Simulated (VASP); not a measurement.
# BiO5 (P6/mmm) in VASP: a series of runs

Runs on BiO5. Level: PBE. Tasks: single point, relaxation of cell and atoms.

Everything below comes from runs of VASP 6.6.1. Logs are shortened: lines on timing, memory, paths and dates and some standing lists are left out, and cuts for length are marked.

## (1) The cell of the first run

It takes space group P6/mmm (No. 191, hexagonal). The conventional cell has a = 3.720 Å, b = 3.720 Å, c = 5.449 Å, α = 90.00°, β = 90.00°, γ = 120.00°. Within 3.4 Å of Bi (site symmetry 6/mmm) lie 14 O at 2.56 to 2.72 Å. O (site symmetry 3m) has 8 O at 2.15 to 2.77 Å and 3 Bi at 2.56 Å within 2.8 Å. Within 3.3 Å of O (site symmetry 6/mmm) lie 12 O at 2.53 Å and 2 Bi at 2.72 Å.

## (2) Single point, PBE

INCAR reads:

```
PREC = Accurate
ENCUT = 600
EDIFF = 1E-6
ISMEAR = 1
SIGMA = 0.1
LREAL = F
LASPH = T
NELM = 120
ALGO = Normal
ISIF = 2
LWAVE = F
LCHARG = F
GGA = PE
NBANDS = 32
GGA_COMPAT = F
```

KPOINTS reads:

```
Automatic mesh
0
Gamma
  12 12 8
```

POSCAR reads:

```
BiO5
1.0
    3.7202684252      0.0000000000      0.0000000000
   -1.8601342126      3.2218469651      0.0000000000
    0.0000000000      0.0000000000      5.4494127598
Bi O
1 5
Direct
    0.0000000000      0.0000000000      0.5000000000
    0.6666666667      0.3333333333      0.7539901649
    0.0000000000      0.0000000000      0.0000000000
    0.6666666667      0.3333333333      0.2460098351
    0.3333333333      0.6666666667      0.2460098351
    0.3333333333      0.6666666667      0.7539901649
```

Potentials or basis: VASP PAW PBE potentials, release 64 (Bi_d, O).

The run is started by

```
$ cat potpaw_PBE.64/Bi_d/POTCAR potpaw_PBE.64/O/POTCAR > POTCAR
$ mpirun -np 1 vasp_std > vasp.out
```

OUTCAR:

```text
PREC = Accurate
   ENCUT = 600
   EDIFF = 1E-6
   ISMEAR = 1
   LREAL = F
   LASPH = T
   NELM = 120
   ISIF = 2
   GGA = PE

 ion  position               nearest neighbor table
   1  0.000  0.000  0.500-   2 2.56   4 2.56   5 2.56   6 2.56   5 2.56   6 2.56   2 2.56   4 2.56
                             2 2.56   4 2.56   5 2.56   6 2.56   3 2.72   3 2.72
   2  0.667  0.333  0.754-   1 2.56   1 2.56   1 2.56
   3  0.000  0.000  0.000-   1 2.72   1 2.72
   4  0.667  0.333  0.246-   1 2.56   1 2.56   1 2.56
   5  0.333  0.667  0.246-   1 2.56   1 2.56   1 2.56
   6  0.333  0.667  0.754-   1 2.56   1 2.56   1 2.56

  LATTYP: Found a hexagonal cell.
 ALAT       =     3.7202684252
 C/A-ratio  =     1.4647902078

  Lattice vectors:

 A1 = (   3.7202684252,   0.0000000000,   0.0000000000)
 A2 = (  -1.8601342126,   3.2218469651,   0.0000000000)
 A3 = (   0.0000000000,   0.0000000000,   5.4494127598)

Analysis of symmetry for initial positions (statically):
=====================================================================
 Subroutine PRICEL returns:
 Original cell was already a primitive cell.

 Routine SETGRP: Setting up the symmetry group for a
 hexagonal supercell.

 Subroutine GETGRP returns: Found 24 space group operations
 (whereof 24 operations were pure point group operations)
 out of a pool of 24 trial point group operations.

The static configuration has the point symmetry D_6h.

Analysis of symmetry for dynamics (positions and initial velocities):
=====================================================================
 Subroutine PRICEL returns:
 Original cell was already a primitive cell.

 Routine SETGRP: Setting up the symmetry group for a
 hexagonal supercell.

 Subroutine GETGRP returns: Found 24 space group operations
 (whereof 24 operations were pure point group operations)
 out of a pool of 24 trial point group operations.

The dynamic configuration has the point symmetry D_6h.

 Subroutine INISYM returns: Found 24 space group operations
 (whereof 24 operations are pure point group operations),
 and found     1 'primitive' translations

----------------------------------------------------------------------------------------

                                     Primitive cell

  volume of cell :      65.3174

  direct lattice vectors                    reciprocal lattice vectors
     3.720268425  0.000000000  0.000000000     0.268797809  0.155190487  0.000000000
[... 97 lines left out ...]
   NSW    =      0    number of steps for IOM
   IBRION =     -1    ionic relax: 0-MD 1-quasi-New 2-CG
   NFREE  =      0    steps in history (QN), initial steepest desc. (CG)
   ISIF   =      2    stress and relaxation
   ISYM   =      2    0-nonsym 1-usesym 2-fastsym
   POTIM  = 0.5000    time-step for ionic-motion
   TEBEG  =    0.0;   TEEND  =   0.0 temperature during run
   PSTRESS=    0.0 pullay stress
   NELECT =      45.0000    total number of electrons
   NUPDOWN=      -1.0000    fix difference up-down
   EMIN   =  10.00;   EMAX   =-10.00  energy-range for DOS
   EFERMI =   0.00;   METHOD = LEGACY
   ISMEAR =     1;   SIGMA  =   0.10  broadening in eV -4-tet -1-fermi 0-gaus
   EFERMI_NEDOS =   21; number of points for ismear=-14 and -15
   IALGO  =     38    algorithm
   IMIX   =      4    mixing-type and parameters
     AMIX     =   0.40;   BMIX     =  1.00
     AMIX_MAG =   1.60;   BMIX_MAG =  1.00
  volume/ion in A,a.u.               =      10.89        73.46
  Fermi-wavevector in a.u.,A,eV,Ry     =   1.445893  2.732341 28.444414  2.090605
  Thomas-Fermi vector in A             =   2.564023
   LORBIT       =      0    0 simple, 1 ext, 2 COOP (PROOUT), +10 PAW based schemes
   GGA     = PE    functional components
   LHFCALC =     F    Hartree Fock is set to
   AEXX    =    0.0000 exact exchange contribution
   IVDW    =     0    specifies the selected vdW correction
   LEPSILON=     F    determine dielectric tensor
   LRPA    =     F    only Hartree local field effects (RPA)
 non-spin polarized calculation
 Methfessel and Paxton  Order N= 1 SIGMA  =   0.10
  energy-cutoff  :      600.00
  volume of cell :       65.32
 maximum number of plane-waves:      2206
 NGX is ok and might be reduce to    30

 number of electron      45.0000013 magnetization

 Free energy of the ion-electron system (eV)
  ---------------------------------------------------
  ext. energy  EPLUGINS =         0.00000000
  ---------------------------------------------------
  free energy    TOTEN  =       -22.04423911 eV

  energy without entropy =      -22.04591244  energy(sigma->0) =      -22.04479689

 E-fermi :   4.3654     XC(G=0): -11.5490

 val. band max:        4.3609004793   @ k =   0.3333   0.0833   0.0000
 cond. band min:       4.3669065956   @ k =   0.1667   0.0833   0.1250
 fundamental gap:      0.0060061163
 Fermi energy:         4.3653846222

 k-point     1 :       0.0000    0.0000    0.0000
  band No.  band energies     occupation
      1     -17.9370      2.00000
      2     -17.9370      2.00000
      3     -17.8970      2.00000
      4     -17.8530      2.00000
      5     -17.8530      2.00000
      6     -15.3439      2.00000
[... 829 lines left out ...]
     31      19.7504      0.00000
     32      20.0233      0.00000

 [... further k-points ...]

------------------------ aborting loop because EDIFF is reached ----------------------------------------

  FORCE on cell =-STRESS in cart. coord.  units (eV):
  Direction    XX          YY          ZZ          XY          YZ          ZX
  --------------------------------------------------------------------------------------
  -------------------------------------------------------------------------------------
  Total       -0.0994645     -0.0994645     -0.0510210      0.0000000     -0.0000000      0.0000000
  in kB       -2.4397740     -2.4397740     -1.2515002      0.0000000     -0.0000000      0.0000000
  external PRESSURE =      -2.0436828 kB  Pullay stress =       0.0000000 kB

 VOLUME and BASIS-vectors are now :
 -----------------------------------------------------------------------------
  energy-cutoff  :      600.00
  volume of cell :       65.32
      direct lattice vectors                 reciprocal lattice vectors
     3.720268425  0.000000000  0.000000000     0.268797809  0.155190487  0.000000000
    -1.860134213  3.221846965  0.000000000     0.000000000  0.310380974  0.000000000
     0.000000000  0.000000000  5.449412760     0.000000000  0.000000000  0.183506011

 POSITION                                       TOTAL-FORCE (eV/Angst)
 -----------------------------------------------------------------------------------
      0.00000      0.00000      2.72471         0.000000      0.000000      0.000000
      1.86013      1.07395      4.10880        -0.000000     -0.000000      0.009283
      0.00000      0.00000      0.00000         0.000000      0.000000      0.000000
      1.86013      1.07395      1.34061        -0.000000     -0.000000     -0.009283
     -0.00000      2.14790      1.34061         0.000000      0.000000     -0.009283
     -0.00000      2.14790      4.10880         0.000000      0.000000      0.009283
 -----------------------------------------------------------------------------------
    total drift:                                0.000000      0.000000      0.000000

  FREE ENERGIE OF THE ION-ELECTRON SYSTEM (eV)
  ---------------------------------------------------
  free  energy   TOTEN  =       -22.0442391070 eV

  energy  without entropy=      -22.0459124449  energy(sigma->0) =      -22.04479689
```

OSZICAR:

```text
N       E                     dE             d eps       ncg     rms          rms(c)
DAV:   1     0.495330388642E+03    0.49533E+03   -0.25141E+04  6096   0.182E+03
DAV:   2     0.283298021202E+02   -0.46700E+03   -0.44110E+03  7000   0.499E+02
DAV:   3    -0.220982098868E+02   -0.50428E+02   -0.47564E+02  6808   0.149E+02
DAV:   4    -0.238483156015E+02   -0.17501E+01   -0.17394E+01  7248   0.299E+01
DAV:   5    -0.238943003538E+02   -0.45985E-01   -0.45979E-01  8528   0.498E+00    0.805E+00
DAV:   6    -0.236519522611E+02    0.24235E+00   -0.11067E+01  9336   0.254E+01    0.170E+01
DAV:   7    -0.227464636118E+02    0.90549E+00   -0.11193E+01  7472   0.864E+00    0.903E+00
DAV:   8    -0.221149129750E+02    0.63155E+00   -0.10445E+00  8152   0.469E+00    0.327E+00
DAV:   9    -0.221018570042E+02    0.13056E-01   -0.92623E-01  7328   0.403E+00    0.346E+00
DAV:  10    -0.220575131218E+02    0.44344E-01   -0.41351E-01  7592   0.199E+00    0.151E+00
DAV:  11    -0.220441980265E+02    0.13315E-01   -0.36289E-02  7400   0.668E-01    0.191E-01
DAV:  12    -0.220442237908E+02   -0.25764E-04   -0.18656E-03  7280   0.265E-01    0.478E-02
DAV:  13    -0.220442381924E+02   -0.14402E-04   -0.73587E-05  8072   0.611E-02    0.138E-02
DAV:  14    -0.220442392530E+02   -0.10606E-05   -0.71223E-06  7656   0.168E-02    0.838E-03
DAV:  15    -0.220442391070E+02    0.14600E-06   -0.20393E-06  4640   0.696E-03
   1 F= -.22044239E+02 E0= -.22044797E+02  d E =0.167334E-02
```

stdout:

```text
POSCAR found type information on POSCAR BiO
 POSCAR found :  2 types and       6 ions
 scaLAPACK will be used
 LDA part: xc-table for (Slater+PW92), standard interpolation
 POSCAR, INCAR and KPOINTS ok, starting setup
 FFT: planning ... GRIDC
 FFT: planning ... GRID_SOFT
 FFT: planning ... GRID
 WAVECAR not read
 entering main loop
```

Run time: 6.4 min. Hardware: 1 thread of Oxide Virtual Turin-like, shared host; peak memory 0.29 GiB.

Results:

```yaml
Free_energy: -22.0442 eV
Pressure: -0.2 GPa
Largest_force: 0.009 eV/Å
Band_gap_on_the_k_mesh: zero (an odd number of electrons rules out a gap without spin polarisation)
```

Forces in eV/Å, atoms in the order of the input:
```
Bi   0.000  0.000  0.000
O    0.000  0.000  0.009
O    0.000  0.000  0.000
O    0.000  0.000 -0.009
O    0.000  0.000 -0.009
O    0.000  0.000  0.009
```

Stress tensor (GPa, compression positive):
```
-0.24  0.00  0.00
 0.00 -0.24  0.00
 0.00  0.00 -0.13
```

Levels at points of the mesh, in eV from the Fermi level:
```
           k point  band 21  band 22  band 23  band 24  band 25  band 26
(0.00, 0.00, 0.00)    -1.44    -0.25    -0.25     0.17     0.17     0.37
(0.50, 0.00, 0.00)    -0.58    -0.32    -0.14     0.28     0.57     0.69
(0.00, 0.00, 0.50)    -1.44    -0.70    -0.45     0.52     0.79     0.79
(0.50, 0.00, 0.50)    -0.62    -0.37    -0.37     0.54     0.61     0.66
```

Caveat: spin-orbit coupling is left out, which moves the levels of the heavy elements; an odd number of electrons without spin polarisation forces a metal; a magnetic or distorted state may lie lower.

## (3) Relaxation of cell and atoms, PBE

INCAR reads:

```
SYSTEM = BiO5
  PREC = Accurate
  ENCUT = 600
  EDIFF = 1E-7
  ISMEAR = 1
  SIGMA = 0.1
  LREAL = .False.
  LASPH = .True.
  NELM = 120
  ALGO = Normal
  ISIF = 3
  LWAVE = .False.
  LCHARG = .False.
  GGA = PE
  IBRION = 2
  NSW = 100
  EDIFFG = -0.01
  GGA_COMPAT = .False.
  NELMIN = 4
```

KPOINTS reads:

```
regular mesh
0
Gamma
  12 12 8
  0 0 0
```

POSCAR reads:

```
BiO5
1.0
    3.7340985326      0.0000000000      0.0000000000
   -1.8670492663      3.2338241895      0.0000000000
    0.0000000000      0.0000000000      5.3987232205
Bi O
1 5
Direct
    0.0000000000      0.0000000000      0.5000000000
    0.6666666667      0.3333333333      0.7536504983
    0.0000000000      0.0000000000      0.0000000000
    0.6666666667      0.3333333333      0.2463495017
    0.3333333333      0.6666666667      0.2463495017
    0.3333333333      0.6666666667      0.7536504983
```

Potentials or basis: VASP PAW PBE potentials, release 64 (Bi_d, O).

The run is started by

```
$ cat potpaw_PBE.64/Bi_d/POTCAR potpaw_PBE.64/O/POTCAR > POTCAR
$ mpirun -np 1 vasp_std > vasp.out
```

OUTCAR:

```text
SYSTEM = BiO5
   PREC = Accurate
   ENCUT = 600
   EDIFF = 1E-7
   ISMEAR = 1
   LREAL = .False.
   LASPH = .True.
   NELM = 120
   ISIF = 3
   GGA = PE
   IBRION = 2
   NSW = 100
   EDIFFG = -0.01
   NELMIN = 4

 ion  position               nearest neighbor table
   1  0.000  0.000  0.500-   2 2.55   4 2.55   5 2.55   6 2.55   2 2.55   4 2.55   5 2.55   6 2.55
                             2 2.55   4 2.55   5 2.55   6 2.55   3 2.70   3 2.70
   2  0.667  0.333  0.754-   1 2.55   1 2.55   1 2.55
   3  0.000  0.000  0.000-   1 2.70   1 2.70
   4  0.667  0.333  0.246-   1 2.55   1 2.55   1 2.55
   5  0.333  0.667  0.246-   1 2.55   1 2.55   1 2.55
   6  0.333  0.667  0.754-   1 2.55   1 2.55   1 2.55

  LATTYP: Found a hexagonal cell.
 ALAT       =     3.7340985326
 C/A-ratio  =     1.4457902418

  Lattice vectors:

 A1 = (   3.7340985326,   0.0000000000,   0.0000000000)
 A2 = (  -1.8670492663,   3.2338241895,   0.0000000000)
 A3 = (   0.0000000000,   0.0000000000,   5.3987232205)

Analysis of symmetry for initial positions (statically):
=====================================================================
 Subroutine PRICEL returns:
[... 187 lines left out ...]
  --------------------------------------------------------------------------------------
  -------------------------------------------------------------------------------------
  Total       -0.2180348     -0.2180348      0.2556615      0.0000000      0.0000000      0.0000000
  in kB       -5.3584985     -5.3584985      6.2832262      0.0000000      0.0000000      0.0000000
  external PRESSURE =      -1.4779236 kB  Pullay stress =       0.0000000 kB
[... 187 lines left out ...]
--------------------------------------- Ionic step        6  -------------------------------------------

 number of electron      45.0000013 magnetization

 Free energy of the ion-electron system (eV)
  ---------------------------------------------------
  ext. energy  EPLUGINS =         0.00000000
  ---------------------------------------------------
  free energy    TOTEN  =       -22.04395200 eV

  energy without entropy =      -22.04577250  energy(sigma->0) =      -22.04455883

 E-fermi :   4.4019     XC(G=0): -11.5639

 val. band max:        4.4003867301   @ k =   0.1667   0.0833   0.3750
 cond. band min:       4.4050595288   @ k =   0.4167   0.1667   0.3750
 fundamental gap:      0.0046727987
 Fermi energy:         4.4018692574

 k-point     1 :       0.0000    0.0000    0.0000
  band No.  band energies     occupation
      1     -17.9066      2.00000
      2     -17.9066      2.00000
      3     -17.8662      2.00000
      4     -17.8218      2.00000
      5     -17.8218      2.00000
      6     -15.3278      2.00000
[... 709 lines left out ...]
     26       4.9212     -0.00000
     27       9.5898      0.00000

 [... further k-points ...]

------------------------ aborting loop because EDIFF is reached ----------------------------------------

  FORCE on cell =-STRESS in cart. coord.  units (eV):
  Direction    XX          YY          ZZ          XY          YZ          ZX
  --------------------------------------------------------------------------------------
  -------------------------------------------------------------------------------------
  Total        0.0112440      0.0112440      0.0089552      0.0000000     -0.0000000      0.0000000
  in kB        0.2764729      0.2764729      0.2201953      0.0000000     -0.0000000      0.0000000
  external PRESSURE =       0.2577137 kB  Pullay stress =       0.0000000 kB
[... 21 lines left out ...]
  FREE ENERGIE OF THE ION-ELECTRON SYSTEM (eV)
  ---------------------------------------------------
  free  energy   TOTEN  =       -22.0439519954 eV

  energy  without entropy=      -22.0457724968  energy(sigma->0) =      -22.04455883

 reached required accuracy - stopping structural energy minimisation
```

Run time: 19 min. Hardware: 1 thread of Oxide Virtual Turin-like, shared host; peak memory 0.29 GiB.

What came out:

```yaml
Free_energy: -22.0440 eV
Relaxed_volume: 10.86 Å³/atom
Relaxed_cell: a = 3.717 Å, b = 3.717 Å, c = 5.447 Å, α = 90.00°, β = 90.00°, γ = 120.00°
Space_group_after_relaxing_to_0.1_Å: P6/mmm (No. 191)
Energy_gained_by_relaxing: 0.4 meV/atom
Ionic_steps: 6
Pressure_after_relaxing: 0.0 GPa
Largest_force_after_relaxing: 0.005 eV/Å
Band_gap_on_the_k_mesh: zero (an odd number of electrons rules out a gap without spin polarisation)
```

Forces in eV/Å, atoms in the order of the input:
```
Bi   0.000  0.000  0.000
O    0.000  0.000 -0.005
O    0.000  0.000  0.000
O    0.000  0.000  0.005
O    0.000  0.000  0.005
O    0.000  0.000 -0.005
```

The path:
| step | energy change (eV) | largest force (eV/Å) | pressure (GPa) | volume (Å³) |
| --- | --- | --- | --- | --- |
| 1 | 0.0000 | 0.0267 | -0.15 | 65.19 |
| 2 | -0.0012 | 0.0227 | 0.06 | 65.10 |
| 3 | -0.0020 | 0.0163 | 0.38 | 64.96 |
| 4 | -0.0021 | 0.0148 | 0.45 | 64.93 |
| 5 | -0.0025 | 0.0120 | -0.11 | 65.24 |
| 6 | -0.0025 | 0.0054 | 0.03 | 65.16 |

Final structure:
```
Bi O
1.0
     3.71657    0.00000    0.00000
    -1.85828    3.21864    0.00000
     0.00000    0.00000    5.44709
Bi O
1 5
Cartesian
  -1.8583 3.2186 2.7235
  1.8583 1.0729 4.1104
  -1.8583 3.2186 0.0000
  1.8583 1.0729 1.3367
  0.0000 2.1458 1.3367
  0.0000 2.1458 4.1104
```

Levels at points of the mesh, in eV from the Fermi level:
| k point | band 19 | band 20 | band 21 | band 22 | band 23 | band 24 | band 25 | band 26 | band 27 |
| --- | --- | --- | --- | --- | --- | --- | --- | --- | --- |
| (0.00, 0.00, 0.00) | -1.83 | -1.50 | -1.45 | -0.25 | -0.25 | 0.18 | 0.18 | 0.37 | 6.18 |
| (0.50, 0.00, 0.00) | -0.83 | -0.65 | -0.58 | -0.32 | -0.14 | 0.28 | 0.58 | 0.70 | 5.27 |
| (0.00, 0.00, 0.50) | -1.86 | -1.44 | -1.44 | -0.69 | -0.46 | 0.52 | 0.80 | 0.80 | 4.46 |
| (0.50, 0.00, 0.50) | -0.64 | -0.62 | -0.62 | -0.37 | -0.37 | 0.54 | 0.61 | 0.67 | 5.42 |

Caveat: spin-orbit coupling is left out, which moves the levels of the heavy elements; an odd number of electrons without spin polarisation forces a metal; a magnetic or distorted state may lie lower.
